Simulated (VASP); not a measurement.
# In2O3 (Ia-3) in VASP: single point with PBE

Aim: the single point of In2O3 with PBE.

Everything below comes from runs of VASP 6.6.1. Logs are shortened: lines on timing, memory, paths and dates and some standing lists are left out, and cuts for length are marked.

### Step 1. The cell of the first run

Symmetry: Ia-3, No. 206, cubic system. Conventional cell: a = 10.289 Å, b = 10.289 Å, c = 10.289 Å, α = 90.00°, β = 90.00°, γ = 90.00°. Within 2.9 Å of In (site symmetry 2) lie 6 O at 2.16 to 2.25 Å. In (site symmetry -3) has 6 O at 2.21 Å within 2.9 Å. O (site symmetry 1) has 4 In at 2.16 to 2.25 Å and 5 O at 2.84 to 3.00 Å within 3.1 Å.

### Step 2. Single point, PBE

Contents of INCAR:

```
SYSTEM = In2O3
  PREC = Accurate
  ENCUT = 600
  EDIFF = 1E-6
  ISMEAR = -1
  SIGMA = 0.01
  LREAL = Auto
  LASPH = .True.
  NELM = 120
  ALGO = Normal
  ISIF = 2
  LWAVE = .False.
  LCHARG = .True.
  GGA = PE
  LELF = .True.
  LVHAR = .True.
  NBANDS = 202
  GGA_COMPAT = .False.
```

Contents of KPOINTS:

```
Automatic mesh
0
Gamma
  1 1 1
  0 0 0
```

Contents of POSCAR:

```
In2O3
1.0
   -5.1442825100      5.1442825100      5.1442825100
    5.1442825100     -5.1442825100      5.1442825100
    5.1442825100      5.1442825100     -5.1442825100
In O
16 24
Direct
    0.2839120500      0.5339120500      0.7500000000
    0.7160879500      0.4660879500      0.2500000000
    0.0000000000      0.5000000000      0.0000000000
    0.0000000000      0.0000000000      0.5000000000
    0.7500000000      0.2839120500      0.5339120500
    0.2500000000      0.7160879500      0.4660879500
    0.7839120500      0.0339120500      0.7500000000
    0.2160879500      0.9660879500      0.2500000000
    0.5339120500      0.7500000000      0.2839120500
    0.7500000000      0.7839120500      0.0339120500
    0.5000000000      0.0000000000      0.0000000000
    0.5000000000      0.5000000000      0.5000000000
    0.2500000000      0.2160879500      0.9660879500
    0.4660879500      0.2500000000      0.7160879500
    0.9660879500      0.2500000000      0.2160879500
    0.0339120500      0.7500000000      0.7839120500
    0.5369998975      0.7721351775      0.5442245950
    0.7721351775      0.5442245950      0.5369998975
    0.5072246975      0.2351352800      0.9630001025
    0.7720894175      0.7278648225      0.2648647200
    0.2278648225      0.4557754050      0.4630001025
    0.2720894175      0.0072246975      0.0442245950
    0.4557754050      0.4630001025      0.2278648225
    0.9557754050      0.7279105825      0.9927753025
    0.7351352800      0.2279105825      0.2721351775
    0.9630001025      0.5072246975      0.2351352800
    0.2351352800      0.9630001025      0.5072246975
    0.0442245950      0.2720894175      0.0072246975
    0.0369998975      0.4927753025      0.7648647200
    0.7279105825      0.9927753025      0.9557754050
    0.2721351775      0.7351352800      0.2279105825
    0.9927753025      0.9557754050      0.7279105825
    0.7278648225      0.2648647200      0.7720894175
    0.2648647200      0.7720894175      0.7278648225
    0.2279105825      0.2721351775      0.7351352800
    0.4927753025      0.7648647200      0.0369998975
    0.0072246975      0.0442245950      0.2720894175
    0.7648647200      0.0369998975      0.4927753025
    0.5442245950      0.5369998975      0.7721351775
    0.4630001025      0.2278648225      0.4557754050
```

Potentials or basis: VASP PAW PBE potentials, release 64 (In_d, O).

Launch:

```console
> cat potpaw_PBE.64/In_d/POTCAR potpaw_PBE.64/O/POTCAR > POTCAR
> mpirun -np 1 vasp_gam > vasp.out
```

OUTCAR:

```text
SYSTEM = In2O3
   PREC = Accurate
   ENCUT = 600
   EDIFF = 1E-6
   ISMEAR = -1
   LREAL = Auto
   LASPH = .True.
   NELM = 120
   ISIF = 2
   GGA = PE

 ion  position               nearest neighbor table
   1  0.284  0.534  0.750-  29 2.16  35 2.16  36 2.24  21 2.24  34 2.25  39 2.25  11 3.40  12 3.40
                             6 3.42  10 3.42  14 3.42  16 3.42   3 3.89   4 3.89  13 3.91  15 3.91
   2  0.716  0.466  0.250-  26 2.16  20 2.16  19 2.24  18 2.24  25 2.25  23 2.25  11 3.40  12 3.40
                             5 3.42  13 3.42   9 3.42  15 3.42   4 3.89   3 3.89   6 3.91  10 3.91
   3  0.000  0.500  0.000-  31 2.21  33 2.21  28 2.21  29 2.21  24 2.21  26 2.21   5 3.40   6 3.40
                             7 3.40   8 3.40  15 3.40  16 3.40   9 3.89  14 3.89   2 3.89  10 3.89
   4  0.000  0.000  0.500-  20 2.21  35 2.21  32 2.21  27 2.21  37 2.21  38 2.21   7 3.40   8 3.40
                             9 3.40  10 3.40  13 3.40  14 3.40   5 3.89   6 3.89  15 3.89  16 3.89
   5  0.750  0.284  0.534-  38 2.16  25 2.16  29 2.24  40 2.24  33 2.25  18 2.25   3 3.40  12 3.40
                            14 3.42  16 3.42   7 3.42   2 3.42   4 3.89  11 3.89   1 3.91  15 3.91
   6  0.250  0.716  0.466-  27 2.16  34 2.16  26 2.24  17 2.24  31 2.25  21 2.25   3 3.40  12 3.40
                             1 3.42  15 3.42   8 3.42   9 3.42  11 3.89   4 3.89  14 3.91  16 3.91
   7  0.784  0.034  0.750-  30 2.16  17 2.16  33 2.24  32 2.24  28 2.25  38 2.25   3 3.40   4 3.40
                             5 3.42  13 3.42   9 3.42  15 3.42  11 3.89  12 3.89  16 3.91  10 3.91
   8  0.216  0.966  0.250-  22 2.16  40 2.16  31 2.24  37 2.24  24 2.25  27 2.25   3 3.40   4 3.40
                             6 3.42  10 3.42  14 3.42  16 3.42  12 3.89  11 3.89  15 3.91  13 3.91
   9  0.534  0.750  0.284-  36 2.16  31 2.16  38 2.24  23 2.24  20 2.25  17 2.25   4 3.40  12 3.40
[... 37 lines left out ...]
  39  0.544  0.537  0.772-  10 2.16  12 2.21  14 2.24   1 2.25
  40  0.463  0.228  0.456-   8 2.16  12 2.21   5 2.24  14 2.25

  LATTYP: Found a body centered cubic cell.
 ALAT       =    10.2885650200

  Lattice vectors:

 A1 = (  -5.1442825100,   5.1442825100,   5.1442825100)
 A2 = (   5.1442825100,  -5.1442825100,   5.1442825100)
 A3 = (   5.1442825100,   5.1442825100,  -5.1442825100)

Analysis of symmetry for initial positions (statically):
=====================================================================
 Subroutine PRICEL returns:
 Original cell was already a primitive cell.

 Routine SETGRP: Setting up the symmetry group for a
 body centered cubic supercell.

 Subroutine GETGRP returns: Found 24 space group operations
 (whereof  6 operations were pure point group operations)
 out of a pool of 48 trial point group operations.

The static configuration has the point symmetry S_6 .
 The point group associated with its full space group is T_h .

[... 176 lines left out ...]
   NELECT =     352.0000    total number of electrons
   NUPDOWN=      -1.0000    fix difference up-down
   EMIN   =  10.00;   EMAX   =-10.00  energy-range for DOS
   EFERMI =   0.00;   METHOD = LEGACY
   ISMEAR =    -1;   SIGMA  =   0.01  broadening in eV -4-tet -1-fermi 0-gaus
   EFERMI_NEDOS =   21; number of points for ismear=-14 and -15
   IALGO  =     38    algorithm
   IMIX   =      4    mixing-type and parameters
     AMIX     =   0.40;   BMIX     =  1.00
     AMIX_MAG =   1.60;   BMIX_MAG =  1.00
  volume/ion in A,a.u.               =      13.61        91.87
  Fermi-wavevector in a.u.,A,eV,Ry     =   1.415503  2.674914 27.261311  2.003650
  Thomas-Fermi vector in A             =   2.536935
   LORBIT       =      0    0 simple, 1 ext, 2 COOP (PROOUT), +10 PAW based schemes
   GGA     = PE    functional components
   LHFCALC =     F    Hartree Fock is set to
   AEXX    =    0.0000 exact exchange contribution
   IVDW    =     0    specifies the selected vdW correction
   LEPSILON=     F    determine dielectric tensor
   LRPA    =     F    only Hartree local field effects (RPA)
 non-spin polarized calculation
  energy-cutoff  :      600.00
  volume of cell :      544.55
 maximum number of plane-waves:      9087
 NGX is ok and might be reduce to    70

 number of electron     352.0000132 magnetization

 Free energy of the ion-electron system (eV)
  ---------------------------------------------------
  ext. energy  EPLUGINS =         0.00000000
  ---------------------------------------------------
  free energy    TOTEN  =      -222.22101130 eV

  energy without entropy =     -222.22101130  energy(sigma->0) =     -222.22101130

 E-fermi :   5.2728     XC(G=0): -10.7508

 val. band max:        4.9721173007   @ k =   0.0000   0.0000   0.0000
 cond. band min:       5.8809774422   @ k =   0.0000   0.0000   0.0000
 fundamental gap:      0.9088601414
 Fermi energy:         5.2728113305

 k-point     1 :       0.0000    0.0000    0.0000
  band No.  band energies     occupation
      1     -12.5168      2.00000
      2     -11.9590      2.00000
      3     -11.9590      2.00000
      4     -11.8894      2.00000
      5     -11.8894      2.00000
      6     -11.8894      2.00000
[... 180 lines left out ...]
    187      10.4191      0.00000
    188      10.4191      0.00000
 [bands above 188 left out]

------------------------ aborting loop because EDIFF is reached ----------------------------------------

  FORCE on cell =-STRESS in cart. coord.  units (eV):
  Direction    XX          YY          ZZ          XY          YZ          ZX
  --------------------------------------------------------------------------------------
  -------------------------------------------------------------------------------------
  Total       -0.8931828     -0.8931828     -0.8931828     -0.0000000      0.0000000     -0.0000000
  in kB       -2.6279463     -2.6279463     -2.6279463     -0.0000000      0.0000000     -0.0000000
  external PRESSURE =      -2.6279463 kB  Pullay stress =       0.0000000 kB

 VOLUME and BASIS-vectors are now :
 -----------------------------------------------------------------------------
  energy-cutoff  :      600.00
  volume of cell :      544.55
      direct lattice vectors                 reciprocal lattice vectors
    -5.144282510  5.144282510  5.144282510     0.000000000  0.097195284  0.097195284
     5.144282510 -5.144282510  5.144282510     0.097195284  0.000000000  0.097195284
     5.144282510  5.144282510 -5.144282510     0.097195284  0.097195284  0.000000000

 POSITION                                       TOTAL-FORCE (eV/Angst)
 -----------------------------------------------------------------------------------
      5.14428      2.57214      0.34891        -0.000000      0.000000      0.034284
      0.00000      2.57214      4.79538         0.000000     -0.000000     -0.034284
      2.57214     -2.57214      2.57214         0.000000     -0.000000      0.000000
      2.57214      2.57214     -2.57214         0.000000     -0.000000      0.000000
      0.34891      5.14428      2.57214         0.034284     -0.000000      0.000000
      4.79538      0.00000      2.57214        -0.034284     -0.000000      0.000000
[... 32 lines left out ...]
      3.93492      4.00925      1.59004         0.002039     -0.000885      0.009086
      1.13504      3.55424      1.20937         0.000885     -0.009086     -0.002039
 -----------------------------------------------------------------------------------
    total drift:                                0.000000      0.000000      0.000000

  FREE ENERGIE OF THE ION-ELECTRON SYSTEM (eV)
  ---------------------------------------------------
  free  energy   TOTEN  =      -222.2210113048 eV

  energy  without entropy=     -222.2210113048  energy(sigma->0) =     -222.22101130
```

OSZICAR:

```text
N       E                     dE             d eps       ncg     rms          rms(c)
DAV:   1     0.889344855042E+04    0.88934E+04   -0.16995E+05   428   0.312E+03
DAV:   2     0.270109696310E+04   -0.61924E+04   -0.59443E+04   404   0.988E+02
DAV:   3     0.230044603387E+03   -0.24711E+04   -0.23170E+04   468   0.412E+02
DAV:   4    -0.238594326177E+03   -0.46864E+03   -0.45160E+03   534   0.192E+02
DAV:   5    -0.263481203533E+03   -0.24887E+02   -0.24655E+02   536   0.489E+01    0.444E+01
DAV:   6    -0.221674056359E+03    0.41807E+02   -0.19909E+02   584   0.634E+01    0.355E+01
DAV:   7    -0.222485579208E+03   -0.81152E+00   -0.17579E+01   496   0.120E+01    0.902E+00
DAV:   8    -0.222275249065E+03    0.21033E+00   -0.13128E+00   616   0.377E+00    0.556E+00
DAV:   9    -0.222218052935E+03    0.57196E-01   -0.34564E-01   584   0.321E+00    0.941E-01
DAV:  10    -0.222215721633E+03    0.23313E-02   -0.85368E-02   552   0.155E+00    0.267E-01
DAV:  11    -0.222220384008E+03   -0.46624E-02   -0.12193E-02   576   0.354E-01    0.216E-01
DAV:  12    -0.222220973489E+03   -0.58948E-03   -0.23317E-03   560   0.197E-01    0.315E-02
DAV:  13    -0.222220996014E+03   -0.22525E-04   -0.11250E-04   584   0.338E-02    0.170E-02
DAV:  14    -0.222221010778E+03   -0.14764E-04   -0.18567E-05   464   0.121E-02    0.663E-03
DAV:  15    -0.222221011305E+03   -0.52692E-06   -0.24144E-06   320   0.485E-03
   1 F= -.22222101E+03 E0= -.22222101E+03  d E =-.162676E-12
```

Wall time 7 min (1 thread of Intel Xeon 8481C, shared host); peak memory 0.7 GiB.

What came out:

```yaml
Free_energy: -222.2210 eV
Pressure: -0.3 GPa
Largest_force: 0.034 eV/Å
Band_gap_on_the_k_mesh: 0.91 eV
```

Forces in eV/Å, atoms in the order of the input:
```
In   0.000  0.000  0.034
In   0.000  0.000 -0.034
In   0.000  0.000  0.000
In   0.000  0.000  0.000
In   0.034  0.000  0.000
In  -0.034  0.000  0.000
In   0.000  0.000  0.034
In   0.000  0.000 -0.034
In   0.000  0.034  0.000
In   0.034  0.000  0.000
In   0.000  0.000  0.000
In   0.000  0.000  0.000
In  -0.034  0.000  0.000
In   0.000 -0.034  0.000
In   0.000 -0.034  0.000
In   0.000  0.034  0.000
O   -0.001  0.009  0.002
O    0.009  0.002 -0.001
O   -0.009 -0.002 -0.001
O    0.001  0.009 -0.002
O   -0.009 -0.002  0.001
O   -0.001  0.009 -0.002
O   -0.002  0.001 -0.009
O    0.002  0.001 -0.009
O    0.002 -0.001 -0.009
O   -0.001 -0.009 -0.002
O   -0.002 -0.001 -0.009
O   -0.002 -0.001  0.009
O    0.001  0.009  0.002
O    0.001 -0.009  0.002
O   -0.009  0.002 -0.001
O   -0.009  0.002  0.001
O    0.009 -0.002  0.001
O   -0.002  0.001  0.009
O   -0.001 -0.009  0.002
O    0.009  0.002  0.001
O    0.009 -0.002 -0.001
O    0.002  0.001  0.009
O    0.002 -0.001  0.009
O    0.001 -0.009 -0.002
```

Levels at points of the mesh, in eV from the valence-band top:
```tsv
k point	band 173	band 174	band 175	band 176	band 177	band 178	band 179	band 180
(0.00, 0.00, 0.00)	-0.22	0.00	0.00	0.00	0.91	5.20	5.20	5.20
```

Caveat: the k points lie up to 0.86 Å⁻¹ apart, too coarse for converged energies, forces and pressures; spin-orbit coupling is left out, which moves the levels of the heavy elements; an odd mesh through Γ misses points on the zone boundary, where band edges can lie.
